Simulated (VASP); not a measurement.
# YSe (Immm) in VASP: notebook, part 2 of 2

VASP 6.6.1. Earlier steps stand in the parts before.

## 3. Single point, LDA (strain +0.0525 x Voigt [0, 0, 0, 1, 0, 0])

The input, INCAR:

```
ALGO = Fast
EDIFF = 1E-7
ENCUT = 520
GGA = CA
ISIF = 2
ISMEAR = 0
LASPH = T
LCHARG = F
LREAL = F
LWAVE = F
NBANDS = 16
NELM = 60
PREC = Accurate
SIGMA = 0.15
```

The input, KPOINTS:

```
k-points
0
Gamma
  14 14 14
```

The input, POSCAR:

```
YSe
1.0
    0.0000000000      2.9504687500      2.9504687500
    2.8750000000      0.0754687500      2.8750000000
    2.8750000000      2.8750000000      0.0754687500
Y Se
1 1
Direct
    0.0000000000      0.0000000000      0.0000000000
    0.5000000000      0.5000000000      0.5000000000
```

Potentials or basis: VASP PAW LDA potentials, release 64 (Y_sv, Se).

On the command line:

```bash
$ cat potpaw_LDA.64/Y_sv/POTCAR potpaw_LDA.64/Se/POTCAR > POTCAR
$ mpirun -np 1 vasp_std > vasp.out
```

OUTCAR:

```text
EDIFF = 1E-7
   ENCUT = 520
   GGA = CA
   ISIF = 2
   ISMEAR = 0
   LASPH = T
   LREAL = F
   NELM = 60
   PREC = Accurate

 ion  position               nearest neighbor table
   1  0.000  0.000  0.000-   2 2.88   2 2.88   2 2.88   2 2.88   2 2.88   2 2.88
   2  0.500  0.500  0.500-   1 2.88   1 2.88   1 2.88   1 2.88   1 2.88   1 2.88

  LATTYP: Found a body centered orthorhombic cell.
 ALAT       =     3.9591350620
 B/A-ratio  =     1.0539152760
 C/A-ratio  =     1.4523374196

  Lattice vectors:

 A1 = (  -2.8750000000,   2.8750000000,   0.0754687500)
 A2 = (  -2.8750000000,  -2.8750000000,  -0.0754687500)
 A3 = (   2.8750000000,   0.0754687500,   2.8750000000)

Analysis of symmetry for initial positions (statically):
=====================================================================
 Subroutine PRICEL returns:
 Original cell was already a primitive cell.

 Routine SETGRP: Setting up the symmetry group for a
 body centered orthorhombic supercell.

 Subroutine GETGRP returns: Found  8 space group operations
 (whereof  8 operations were pure point group operations)
 out of a pool of  8 trial point group operations.

The static configuration has the point symmetry D_2h.

Analysis of symmetry for dynamics (positions and initial velocities):
=====================================================================
 Subroutine PRICEL returns:
 Original cell was already a primitive cell.

 Routine SETGRP: Setting up the symmetry group for a
 body centered orthorhombic supercell.

 Subroutine GETGRP returns: Found  8 space group operations
 (whereof  8 operations were pure point group operations)
 out of a pool of  8 trial point group operations.

The dynamic configuration has the point symmetry D_2h.

 Subroutine INISYM returns: Found  8 space group operations
 (whereof  8 operations are pure point group operations),
 and found     1 'primitive' translations

----------------------------------------------------------------------------------------

                                     Primitive cell

  volume of cell :      47.4946

  direct lattice vectors                    reciprocal lattice vectors
     0.000000000  2.950468750  2.950468750    -0.173913043  0.169464598  0.169464598
     2.875000000  0.075468750  2.875000000     0.173913043 -0.178601328  0.178601328
     2.875000000  2.875000000  0.075468750     0.173913043  0.178601328 -0.178601328

  length of vectors
     4.172592922  4.066564340  4.066564340     0.296111882  0.306663685  0.306663685

  position of ions in fractional coordinates (direct lattice)
     0.000000000  0.000000000  0.000000000
     0.500000000  0.500000000  0.500000000

  ion indices of the primitive-cell ions
   primitive index   ion index
                 1           1
                 2           2

----------------------------------------------------------------------------------------

 KPOINTS: k-points

Automatic generation of k-mesh.
 Grid dimensions read from file:
 generate k-points for:   14   14   14

 Generating k-lattice:

  Cartesian coordinates                     Fractional coordinates (reciprocal lattice)
    -0.012422360  0.012104614  0.012104614     0.071428571  0.000000000 -0.000000000
     0.012422360 -0.012757238  0.012757238     0.000000000  0.071428571 -0.000000000
     0.012422360  0.012757238 -0.012757238     0.000000000  0.000000000  0.071428571

  Length of vectors
     0.021150849  0.021904549  0.021904549

  Shift w.r.t. Gamma in fractional coordinates (k-lattice)
     0.000000000  0.000000000  0.000000000

 Subroutine IBZKPT returns following result:
 ===========================================

 Found    428 irreducible k-points:

 Following reciprocal coordinates:
            Coordinates               Weight
  0.000000  0.000000  0.000000      1.000000
  0.071429 -0.000000 -0.000000      4.000000
  0.142857  0.000000 -0.000000      4.000000
  0.214286 -0.000000 -0.000000      4.000000
  0.285714  0.000000  0.000000      4.000000
  0.357143  0.000000 -0.000000      4.000000
[... 16 lines left out ...]
  0.000000  0.142857 -0.000000      4.000000
  0.071429  0.142857 -0.000000      8.000000
 [... further k-points ...]
   k-points           NKPTS =    428   k-points in BZ     NKDIM =    428   number of bands    NBANDS=     16
   number of dos      NEDOS =    301   number of ions     NIONS =      2
   total plane-waves  NPLWV =  28800
   dimension x,y,z NGX =    32 NGY =   30 NGZ =   30
   dimension x,y,z NGXF=    64 NGYF=   60 NGZF=   60
   ions per type =               1   1
   NGX,Y,Z   is equivalent  to a cutoff of  12.75, 12.26, 12.26 a.u.
   NGXF,Y,Z  is equivalent  to a cutoff of  25.50, 24.53, 24.53 a.u.
 SYSTEM =  unknown system
   PREC   = accura    normal or accurate (medium, high low for compatibility)
   ISTART =      0    job   : 0-new  1-cont  2-samecut
   ICHARG =      2    charge: 1-file 2-atom 10-const
   ISPIN  =      1    spin polarized calculation?
   LNONCOLLINEAR =      F non collinear calculations
   LSORBIT =      F    spin-orbit coupling
   LASPH  =      T    aspherical Exc in radial PAW
   ENCUT  =  520.0 eV  38.22 Ry    6.18 a.u.   7.76  7.56  7.56*2*pi/ulx,y,z
   NELM   =     60;   NELMIN=  2; NELMDL= -5     # of ELM steps
   EDIFF  = 0.1E-06   stopping-criterion for ELM
   LREAL  =      F    real-space projection
   EDIFFG = 0.1E-05   stopping-criterion for IOM
   NSW    =      0    number of steps for IOM
   IBRION =     -1    ionic relax: 0-MD 1-quasi-New 2-CG
   NFREE  =      0    steps in history (QN), initial steepest desc. (CG)
   ISIF   =      2    stress and relaxation
   ISYM   =      2    0-nonsym 1-usesym 2-fastsym
   POTIM  = 0.5000    time-step for ionic-motion
   TEBEG  =    0.0;   TEEND  =   0.0 temperature during run
   PSTRESS=    0.0 pullay stress
   NELECT =      17.0000    total number of electrons
   NUPDOWN=      -1.0000    fix difference up-down
   EMIN   =  10.00;   EMAX   =-10.00  energy-range for DOS
   EFERMI =   0.00;   METHOD = LEGACY
   ISMEAR =     0;   SIGMA  =   0.15  broadening in eV -4-tet -1-fermi 0-gaus
   EFERMI_NEDOS =   21; number of points for ismear=-14 and -15
   IALGO  =     68    algorithm
   IMIX   =      4    mixing-type and parameters
     AMIX     =   0.40;   BMIX     =  1.00
     AMIX_MAG =   1.60;   BMIX_MAG =  1.00
  volume/ion in A,a.u.               =      23.75       160.25
  Fermi-wavevector in a.u.,A,eV,Ry     =   1.162366  2.196554 18.382775  1.351096
  Thomas-Fermi vector in A             =   2.298928
   LORBIT       =      0    0 simple, 1 ext, 2 COOP (PROOUT), +10 PAW based schemes
   GGA     = CA    functional components
   LHFCALC =     F    Hartree Fock is set to
   AEXX    =    0.0000 exact exchange contribution
   IVDW    =     0    specifies the selected vdW correction
   LEPSILON=     F    determine dielectric tensor
   LRPA    =     F    only Hartree local field effects (RPA)
 non-spin polarized calculation
 RMM-DIIS sequential band-by-band and
 Gauss-broadening in eV      SIGMA  =   0.15
  energy-cutoff  :      520.00
  volume of cell :       47.49
 maximum number of plane-waves:      1299
   NGX = 15   NGY = 15   NGZ = 15

 number of electron      17.0000001 magnetization

 Free energy of the ion-electron system (eV)
  ---------------------------------------------------
  ext. energy  EPLUGINS =         0.00000000
  ---------------------------------------------------
  free energy    TOTEN  =       -14.89915168 eV

  energy without entropy =      -14.88729274  energy(sigma->0) =      -14.89322221

 E-fermi :   5.8576     XC(G=0): -10.4179

 val. band max:        5.8503438882   @ k =  -0.2143   0.5000   0.0714
 cond. band min:       5.8578160493   @ k =   0.2143   0.0714   0.0714
 fundamental gap:      0.0074721610
 Fermi energy:         5.8575673426

 k-point     1 :       0.0000    0.0000    0.0000
  band No.  band energies     occupation
      1     -37.5460      2.00000
      2     -17.6489      2.00000
      3     -17.6349      2.00000
      4     -17.6163      2.00000
      5      -9.2357      2.00000
      6       2.7796      2.00000
[... 8 lines left out ...]
     15      12.1077      0.00000
     16      17.7537      0.00000
[... 419 lines left out ...]
 k-point    24 :       0.0714    0.1429   -0.0000
  band No.  band energies     occupation
      1     -37.5429      2.00000
      2     -17.6725      2.00000
      3     -17.6489      2.00000
      4     -17.6391      2.00000
      5      -9.0705      2.00000
      6       1.7488      2.00000
[... 8 lines left out ...]
     15      12.8812      0.00000
     16      16.1323      0.00000

 [... further k-points ...]
[... 5 lines left out ...]
  --------------------------------------------------------------------------------------
  -------------------------------------------------------------------------------------
  Total       -1.3396979     -1.3175315     -1.3175315      0.0000000     -0.2377959      0.0000000
  in kB      -45.1932206    -44.4454591    -44.4454591      0.0000000     -8.0217791      0.0000000
  external PRESSURE =     -44.6947130 kB  Pullay stress =       0.0000000 kB

 VOLUME and BASIS-vectors are now :
 -----------------------------------------------------------------------------
  energy-cutoff  :      520.00
  volume of cell :       47.49
      direct lattice vectors                 reciprocal lattice vectors
     0.000000000  2.950468750  2.950468750    -0.173913043  0.169464598  0.169464598
     2.875000000  0.075468750  2.875000000     0.173913043 -0.178601328  0.178601328
     2.875000000  2.875000000  0.075468750     0.173913043  0.178601328 -0.178601328

 POSITION                                       TOTAL-FORCE (eV/Angst)
 -----------------------------------------------------------------------------------
      0.00000      0.00000      0.00000         0.000000     -0.000000      0.000000
      2.87500      2.95047      2.95047         0.000000      0.000000     -0.000000
 -----------------------------------------------------------------------------------
    total drift:                                0.000000     -0.000000     -0.000000

  FREE ENERGIE OF THE ION-ELECTRON SYSTEM (eV)
  ---------------------------------------------------
  free  energy   TOTEN  =       -14.8991516760 eV

  energy  without entropy=      -14.8872927395  energy(sigma->0) =      -14.89322221
```

OSZICAR:

```text
N       E                     dE             d eps       ncg     rms          rms(c)
DAV:   1     0.592344911126E+02    0.59234E+02   -0.78886E+03 13720   0.968E+02
DAV:   2    -0.122418623914E+02   -0.71476E+02   -0.67597E+02 18736   0.202E+02
DAV:   3    -0.154777826335E+02   -0.32359E+01   -0.32164E+01 17768   0.337E+01
DAV:   4    -0.155655772534E+02   -0.87795E-01   -0.87760E-01 18304   0.538E+00
DAV:   5    -0.155674007505E+02   -0.18235E-02   -0.18234E-02 17592   0.648E-01    0.238E+01
RMM:   6    -0.149712973510E+02    0.59610E+00   -0.60932E-01 15116   0.342E+00    0.162E+01
RMM:   7    -0.149268156000E+02    0.44482E-01   -0.58988E-01 18195   0.349E+00    0.466E+00
RMM:   8    -0.149011603771E+02    0.25655E-01   -0.13725E-01 16700   0.182E+00    0.699E-01
RMM:   9    -0.148989693867E+02    0.21910E-02   -0.21041E-02 20102   0.630E-01    0.353E-01
RMM:  10    -0.148992425558E+02   -0.27317E-03   -0.54174E-03 21257   0.299E-01    0.263E-01
RMM:  11    -0.148993107353E+02   -0.68179E-04   -0.22570E-03 18156   0.292E-01    0.356E-01
RMM:  12    -0.148991284011E+02    0.18233E-03   -0.66914E-04 19018   0.129E-01    0.421E-02
RMM:  13    -0.148991433937E+02   -0.14993E-04   -0.13805E-04 21537   0.657E-02    0.104E-02
RMM:  14    -0.148991492069E+02   -0.58131E-05   -0.42423E-05 22679   0.288E-02    0.649E-03
RMM:  15    -0.148991510018E+02   -0.17949E-05   -0.13213E-05 22230   0.144E-02    0.500E-03
RMM:  16    -0.148991514951E+02   -0.49336E-06   -0.36082E-06 19735   0.836E-03    0.637E-03
RMM:  17    -0.148991516256E+02   -0.13047E-06   -0.12707E-06 18933   0.531E-03    0.244E-03
RMM:  18    -0.148991516760E+02   -0.50427E-07   -0.48347E-07 15625   0.284E-03
   1 F= -.14899152E+02 E0= -.14893222E+02  d E =-.118589E-01
```

stdout:

```text
POSCAR found type information on POSCAR Y Se
 POSCAR found :  2 types and       2 ions
 scaLAPACK will be used
 LDA part: xc-table for (Slater(with rela. corr.)+CA(PZ))
 , standard interpolation
 POSCAR, INCAR and KPOINTS ok, starting setup
 FFT: planning ... GRIDC
[... 42 lines left out ...]
 num prob WARNING in EDDRMM: call to ZHEGV failed, returncode =   6  3     12
 num prob WARNING in EDDRMM: call to ZHEGV failed, returncode =   8  4      5
WARNING in EDDRMM: call to ZHEGV failed, returncode =   6  3     13
WARNING in EDDRMM: call to ZHEGV failed, returncode =   6  3      9
WARNING in EDDRMM: call to ZHEGV failed, returncode =   6  3      6
 num prob WARNING in EDDRMM: call to ZHEGV failed, returncode =   8  4     12
WARNING in EDDRMM: call to ZHEGV failed, returncode =   6  3     10
WARNING in EDDRMM: call to ZHEGV failed, returncode =   8  4     14
WARNING in EDDRMM: call to ZHEGV failed, returncode =   8  4     14
WARNING in EDDRMM: call to ZHEGV failed, returncode =   8  4     13
```

Run time: 4 min. Hardware: 1 thread of Oxide Virtual Turin-like, shared host; peak memory 0.44 GiB.

What came out:

* Free energy: -14.8992 eV
* Pressure: -4.5 GPa
* Band gap on the k mesh: zero (an odd number of electrons rules out a gap without spin polarisation)

Levels at points of the mesh, in eV from the Fermi level:
| k point | band 5 | band 6 | band 7 | band 8 | band 9 | band 10 | band 11 | band 12 | band 13 | band 14 |
| --- | --- | --- | --- | --- | --- | --- | --- | --- | --- | --- |
| (0.00, 0.00, 0.00) | -15.09 | -3.08 | -2.96 | -2.81 | -0.44 | -0.28 | 0.04 | 0.56 | 0.58 | 0.70 |
| (0.50, 0.00, 0.00) | -14.07 | -6.80 | -4.80 | -4.57 | 1.83 | 1.84 | 2.34 | 2.40 | 5.52 | 5.56 |
| (0.00, 0.50, 0.00) | -14.02 | -6.76 | -5.00 | -4.80 | 1.68 | 2.16 | 2.16 | 2.71 | 5.32 | 5.71 |
| (0.50, 0.50, 0.00) | -14.49 | -5.38 | -3.81 | -3.81 | -2.11 | 1.61 | 2.24 | 3.10 | 3.21 | 3.38 |
| (0.00, 0.50, 0.50) | -14.50 | -5.37 | -4.00 | -3.60 | -2.11 | 1.66 | 2.37 | 3.11 | 3.12 | 3.33 |

Caveat: the cell differs from its parent crystal (strain +0.0525 x Voigt [0, 0, 0, 1, 0, 0]); the cell stands under tension; an odd number of electrons without spin polarisation forces a metal; a magnetic or distorted state may lie lower.

## 4. Single point, LDA (strain +0.0375 x Voigt [0, 0, 0, 1, 0, 0])

The input, INCAR:

```
ALGO     = Fast           # electronic algorithm
EDIFF    = 1E-6           # SCF threshold, eV
ENCUT    = 520            # plane-wave cutoff, eV
ISIF     = 2              # what is computed and relaxed
ISMEAR   = 0              # smearing method
LASPH    = True           # aspherical terms in the spheres
LCHARG   = False          # write CHGCAR
LREAL    = False          # projectors in reciprocal space
LWAVE    = False          # write WAVECAR
NBANDS   = 16             # bands
NELM     = 60             # most SCF steps
PREC     = Accurate       # precision mode
SIGMA    = 0.15           # smearing width, eV
```

KPOINTS is that of step 3.

The input, POSCAR:

```
YSe
1.0
    0.0000000000      2.9289062500      2.9289062500
    2.8750000000      0.0539062500      2.8750000000
    2.8750000000      2.8750000000      0.0539062500
Y Se
1 1
Direct
    0.0000000000      0.0000000000      0.0000000000
    0.5000000000      0.5000000000      0.5000000000
```

On the command line:

```bash
$ cat potpaw_LDA.64/Y_sv/POTCAR potpaw_LDA.64/Se/POTCAR > POTCAR
$ mpirun -np 1 vasp_std > vasp.out
```

Wall time 3.2 min (1 thread of Oxide Virtual Turin-like, shared host); peak memory 0.44 GiB.

The run converged. Its results:

```yaml
Free_energy: -14.9017 eV
Pressure: -4.5 GPa
Band_gap_on_the_k_mesh: zero (an odd number of electrons rules out a gap without spin polarisation)
```

Stress tensor (GPa, compression positive):
```
-4.52  0.00  0.00
 0.00 -4.48 -0.55
 0.00 -0.55 -4.48
```

Levels at points of the mesh, in eV from the Fermi level:
```tsv
k point	band 6	band 7	band 8	band 9	band 10	band 11	band 12	band 13
(0.00, 0.00, 0.00)	-3.05	-2.96	-2.86	-0.38	-0.25	-0.04	0.55	0.56
(0.50, 0.00, 0.00)	-6.80	-4.81	-4.65	1.80	1.95	2.30	2.37	5.54
(0.00, 0.50, 0.00)	-6.77	-4.95	-4.81	1.69	2.17	2.19	2.58	5.39
(0.50, 0.50, 0.00)	-5.38	-3.82	-3.81	-2.11	1.62	2.29	3.10	3.17
(0.00, 0.50, 0.50)	-5.38	-3.95	-3.67	-2.11	1.65	2.36	3.11	3.11
```

Caveat: the cell differs from its parent crystal (strain +0.0375 x Voigt [0, 0, 0, 1, 0, 0]); the cell stands under tension; an odd number of electrons without spin polarisation forces a metal; a magnetic or distorted state may lie lower.

## 5. Overview

```tsv
cell	further INCAR settings	gap on the mesh (eV)	pressure (GPa)
a = 4.096, b = 4.066, c = 4.066 Å, angles 59.5, 59.8, 59.8°, 2 atoms	ALGO = Fast; EDIFF = 1e-06; NBANDS = 16	none	-4.5
a = 4.173, b = 4.067, c = 4.067 Å, angles 58.3, 59.1, 59.1°, 2 atoms	ALGO = Fast; EDIFF = 1e-07; NBANDS = 16	none	-4.5
a = 4.142, b = 4.066, c = 4.066 Å, angles 58.8, 59.4, 59.4°, 2 atoms	ALGO = Fast; EDIFF = 1e-06; NBANDS = 16	none	-4.5
```

Alike in all rows: task single point; level LDA; potentials or basis VASP PAW LDA potentials, release 64 (Y_sv, Se); no spin polarisation; k mesh 14 × 14 × 14; cutoff (eV) 520; smearing gaussian 0.15 eV.

Caveats: the cell stands under tension; an odd number of electrons without spin polarisation forces a metal; a magnetic or distorted state may lie lower.

Absolute energies hang on the potentials; compare differences alone.
